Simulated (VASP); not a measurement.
# BiN (Pm-3m) in VASP: notebook, part 2 of 2

VASP 6.6.1. The steps go on from the part before.

### 3 Single point, PBEsol

This run uses another cell than the first one, of 15.46 Å³/atom.

File INCAR:

```
SYSTEM = BiN
PREC = Accurate ; ENCUT = 600
EDIFF = 1E-6 ; ISMEAR = 0
SIGMA = 0.05 ; LREAL = .FALSE.
LASPH = .TRUE. ; NELM = 120
ALGO = Normal ; ISIF = 2
LWAVE = .FALSE. ; LCHARG = .FALSE.
GGA = PS ; NBANDS = 17
GGA_COMPAT = .FALSE.
```

File KPOINTS:

```
regular mesh
0
G
  6 6 6
  0 0 0
```

File POSCAR:

```
BiN
1.0
    3.1385511061      0.0000000000      0.0000000000
    0.0000000000      3.1385511061      0.0000000000
    0.0000000000      0.0000000000      3.1385511061
Bi N
1 1
Direct
    0.0000000000      0.0000000000      0.0000000000
    0.5000000000      0.5000000000      0.5000000000
```

Potentials or basis: VASP PAW PBE potentials, release 64 (Bi_d, N).

Run with:

```console
$ cat potpaw_PBE.64/Bi_d/POTCAR potpaw_PBE.64/N/POTCAR > POTCAR
$ mpirun -np 1 vasp_std > vasp.out
```

OUTCAR:

```text
SYSTEM = BiN
   PREC = Accurate
   ENCUT = 600
   EDIFF = 1E-6
   ISMEAR = 0
   LREAL = .FALSE.
   LASPH = .TRUE.
   NELM = 120
   ISIF = 2
   GGA = PS

 ion  position               nearest neighbor table
   1  0.000  0.000  0.000-   2 2.72   2 2.72   2 2.72   2 2.72   2 2.72   2 2.72   2 2.72   2 2.72

   2  0.500  0.500  0.500-   1 2.72   1 2.72   1 2.72   1 2.72   1 2.72   1 2.72   1 2.72   1 2.72

  LATTYP: Found a simple cubic cell.
 ALAT       =     3.1385511061

  Lattice vectors:

 A1 = (   3.1385511061,   0.0000000000,   0.0000000000)
 A2 = (   0.0000000000,   3.1385511061,   0.0000000000)
 A3 = (   0.0000000000,   0.0000000000,   3.1385511061)

Analysis of symmetry for initial positions (statically):
=====================================================================
 Subroutine PRICEL returns:
 Original cell was already a primitive cell.

 Routine SETGRP: Setting up the symmetry group for a
 simple cubic supercell.

 Subroutine GETGRP returns: Found 48 space group operations
 (whereof 48 operations were pure point group operations)
 out of a pool of 48 trial point group operations.

The static configuration has the point symmetry O_h .

Analysis of symmetry for dynamics (positions and initial velocities):
=====================================================================
 Subroutine PRICEL returns:
 Original cell was already a primitive cell.

 Routine SETGRP: Setting up the symmetry group for a
 simple cubic supercell.

 Subroutine GETGRP returns: Found 48 space group operations
 (whereof 48 operations were pure point group operations)
 out of a pool of 48 trial point group operations.

The dynamic configuration has the point symmetry O_h .

 Subroutine INISYM returns: Found 48 space group operations
 (whereof 48 operations are pure point group operations),
 and found     1 'primitive' translations

----------------------------------------------------------------------------------------
[... 106 lines left out ...]
   IMIX   =      4    mixing-type and parameters
     AMIX     =   0.40;   BMIX     =  1.00
     AMIX_MAG =   1.60;   BMIX_MAG =  1.00
  volume/ion in A,a.u.               =      15.46       104.32
  Fermi-wavevector in a.u.,A,eV,Ry     =   1.415866  2.675600 27.275297  2.004678
  Thomas-Fermi vector in A             =   2.537260
   LORBIT       =      0    0 simple, 1 ext, 2 COOP (PROOUT), +10 PAW based schemes
   GGA     = PS    functional components
   LHFCALC =     F    Hartree Fock is set to
   AEXX    =    0.0000 exact exchange contribution
   IVDW    =     0    specifies the selected vdW correction
   LEPSILON=     F    determine dielectric tensor
   LRPA    =     F    only Hartree local field effects (RPA)
 non-spin polarized calculation
 Gauss-broadening in eV      SIGMA  =   0.05
  energy-cutoff  :      600.00
  volume of cell :       30.92
 maximum number of plane-waves:      1064
 NGX is ok and might be reduce to    28

 number of electron      20.0000004 magnetization

 Free energy of the ion-electron system (eV)
  ---------------------------------------------------
  ext. energy  EPLUGINS =         0.00000000
  ---------------------------------------------------
  free energy    TOTEN  =       -10.46048623 eV

  energy without entropy =      -10.45778900  energy(sigma->0) =      -10.45913762

 E-fermi :   9.5144     XC(G=0): -12.0463

 val. band max:        9.4950164308   @ k =   0.3333   0.1667   0.0000
 cond. band min:       9.6490986257   @ k =   0.5000   0.5000   0.3333
 fundamental gap:      0.1540821949
 Fermi energy:         9.5144078301

 k-point     1 :       0.0000    0.0000    0.0000
  band No.  band energies     occupation
      1     -13.8700      2.00000
      2     -13.8700      2.00000
      3     -13.3657      2.00000
      4     -13.3657      2.00000
      5     -13.3657      2.00000
      6      -6.9966      2.00000
[... 377 lines left out ...]
      4     -13.2519      2.00000
      5     -13.2519      2.00000
      6      -2.3969      2.00000
[... 9 lines left out ...]
     16      23.0887      0.00000
     17      29.2504      0.00000

------------------------ aborting loop because EDIFF is reached ----------------------------------------

  FORCE on cell =-STRESS in cart. coord.  units (eV):
  Direction    XX          YY          ZZ          XY          YZ          ZX
  --------------------------------------------------------------------------------------
  -------------------------------------------------------------------------------------
  Total       -0.0018044     -0.0018044     -0.0018044      0.0000000      0.0000000     -0.0000000
  in kB       -0.0935117     -0.0935117     -0.0935117      0.0000000      0.0000000     -0.0000000
  external PRESSURE =      -0.0935117 kB  Pullay stress =       0.0000000 kB

 VOLUME and BASIS-vectors are now :
 -----------------------------------------------------------------------------
  energy-cutoff  :      600.00
  volume of cell :       30.92
      direct lattice vectors                 reciprocal lattice vectors
     3.138551106  0.000000000  0.000000000     0.318618358  0.000000000  0.000000000
     0.000000000  3.138551106  0.000000000     0.000000000  0.318618358  0.000000000
     0.000000000  0.000000000  3.138551106     0.000000000  0.000000000  0.318618358

 POSITION                                       TOTAL-FORCE (eV/Angst)
 -----------------------------------------------------------------------------------
      0.00000      0.00000      0.00000         0.000000      0.000000      0.000000
      1.56928      1.56928      1.56928         0.000000      0.000000      0.000000
 -----------------------------------------------------------------------------------
    total drift:                               -0.000000      0.000000      0.000000

  FREE ENERGIE OF THE ION-ELECTRON SYSTEM (eV)
  ---------------------------------------------------
  free  energy   TOTEN  =       -10.4604862343 eV

  energy  without entropy=      -10.4577889973  energy(sigma->0) =      -10.45913762
```

OSZICAR:

```text
N       E                     dE             d eps       ncg     rms          rms(c)
DAV:   1     0.171876564812E+03    0.17188E+03   -0.11687E+04   688   0.164E+03
DAV:   2     0.876929623797E+00   -0.17100E+03   -0.16472E+03   769   0.400E+02
DAV:   3    -0.119705960764E+02   -0.12848E+02   -0.12569E+02   787   0.106E+02
DAV:   4    -0.122456454439E+02   -0.27505E+00   -0.27479E+00   851   0.161E+01
DAV:   5    -0.122532518117E+02   -0.76064E-02   -0.76059E-02   948   0.257E+00    0.743E+00
DAV:   6    -0.108853300867E+02    0.13679E+01   -0.14801E+01  1031   0.221E+01    0.479E+00
DAV:   7    -0.104787656337E+02    0.40656E+00   -0.19032E+00   837   0.778E+00    0.145E+00
DAV:   8    -0.104947163946E+02   -0.15951E-01   -0.38816E-01   750   0.427E+00    0.176E+00
DAV:   9    -0.104605290955E+02    0.34187E-01   -0.67586E-02   742   0.185E+00    0.228E-01
DAV:  10    -0.104604889232E+02    0.40172E-04   -0.10969E-03   878   0.223E-01    0.123E-01
DAV:  11    -0.104605136537E+02   -0.24730E-04   -0.62652E-05   784   0.777E-02    0.752E-02
DAV:  12    -0.104604863743E+02    0.27279E-04   -0.84224E-05   770   0.624E-02    0.168E-03
DAV:  13    -0.104604862343E+02    0.14000E-06   -0.13585E-06   714   0.951E-03
   1 F= -.10460486E+02 E0= -.10459138E+02  d E =-.269724E-02
```

Wall time 19 s (1 thread of Intel Xeon 8259CL, shared host); peak memory 0.16 GiB.

What came out:

```
Free energy            : -10.4605 eV
Pressure               : 0.0 GPa
Band gap on the k mesh : zero (bands 10 and 11 overlap by 2.20 eV)
```

Levels at points of the mesh, in eV from the Fermi level:
```csv
k point,band 8,band 9,band 10,band 11,band 12,band 13
"(0.00, 0.00, 0.00)",-1.95,-1.95,-1.95,7.32,7.32,7.32
"(0.50, 0.00, 0.00)",-1.23,-0.40,-0.40,0.48,5.09,5.09
"(0.50, 0.50, 0.00)",-6.15,-6.15,-0.28,3.79,3.79,7.78
"(0.50, 0.50, 0.50)",-2.56,-2.56,-2.56,-1.94,-1.94,-1.94
```

Caveat: the PAW data sets were made with another functional, which shifts forces and pressure a little; spin-orbit coupling is left out, which moves the levels of the heavy elements.

### 4 Single point, PBEsol (14.47 Å³/atom)

This run uses another cell than the first one, of 14.47 Å³/atom.

File INCAR:

```
PREC = Accurate
ENCUT = 600
EDIFF = 1E-6
ISMEAR = -1
SIGMA = 0.15
LREAL = False
LASPH = True
NELM = 120
ALGO = Normal
ISIF = 2
LWAVE = False
LCHARG = False
GGA = PS
NBANDS = 17
GGA_COMPAT = False
```

File KPOINTS:

```
Automatic mesh
0
Gamma
  14 14 14
```

File POSCAR:

```
BiN
1.0
    3.0701000000      0.0000000000      0.0000000000
    0.0000000000      3.0701000000      0.0000000000
    0.0000000000      0.0000000000      3.0701000000
Bi N
1 1
Direct
    0.0000000000      0.0000000000      0.0000000000
    0.5000000000      0.5000000000      0.5000000000
```

Run with:

```console
$ cat potpaw_PBE.64/Bi_d/POTCAR potpaw_PBE.64/N/POTCAR > POTCAR
$ mpirun -np 1 vasp_std > vasp.out
```

It took 1.8 min on 1 thread of Intel Xeon 8259CL, shared host; peak memory 0.21 GiB.

It converged, with:

| Property | Result |
| --- | --- |
| Free energy | -10.4312 eV |
| Pressure | 10.0 GPa |
| Band gap on the k mesh | zero (bands 10 and 11 overlap by 2.37 eV) |

Levels at points of the mesh, in eV from the Fermi level:
```csv
k point,band 6,band 7,band 8,band 9,band 10,band 11,band 12,band 13,band 14,band 15
"(0.00, 0.00, 0.00)",-17.27,-8.04,-2.27,-2.27,-2.27,7.39,7.39,7.85,7.85,7.85
"(0.50, 0.00, 0.00)",-14.11,-12.78,-1.17,-0.60,-0.60,0.56,5.35,5.35,8.93,11.12
"(0.50, 0.50, 0.00)",-12.48,-9.65,-6.72,-6.72,-0.51,3.93,3.93,8.44,9.37,14.55
"(0.50, 0.50, 0.50)",-12.19,-6.91,-2.92,-2.92,-2.92,-2.17,-2.17,-2.17,14.14,14.14
```

Caveat: the cell stands under pressure; the PAW data sets were made with another functional, which shifts forces and pressure a little; spin-orbit coupling is left out, which moves the levels of the heavy elements.

### 5 Summary

| cell | k mesh | smearing | gap on the mesh (eV) | pressure (GPa) |
| --- | --- | --- | --- | --- |
| a = 3.067 Å, 2 atoms | 6 × 6 × 6 | gaussian 0.05 eV | none | 10.5 |
| a = 3.139 Å, 2 atoms | 6 × 6 × 6 | gaussian 0.05 eV | none | 0.0 |
| a = 3.070 Å, 2 atoms | 14 × 14 × 14 | fermi-dirac 0.15 eV | none | 10.0 |

Alike in all rows: task single point; level PBEsol; potentials or basis VASP PAW PBE potentials, release 64 (Bi_d, N); no spin polarisation; cutoff (eV) 600.

Caveats: the PAW data sets were made with another functional, which shifts forces and pressure a little; spin-orbit coupling is left out, which moves the levels of the heavy elements; the cell stands under pressure (at least some runs).

Total energies depend on the potentials used, so only differences within one code and one set of settings carry meaning.

The gap in the log of VASP goes by the Fermi energy; the results here count the filled bands.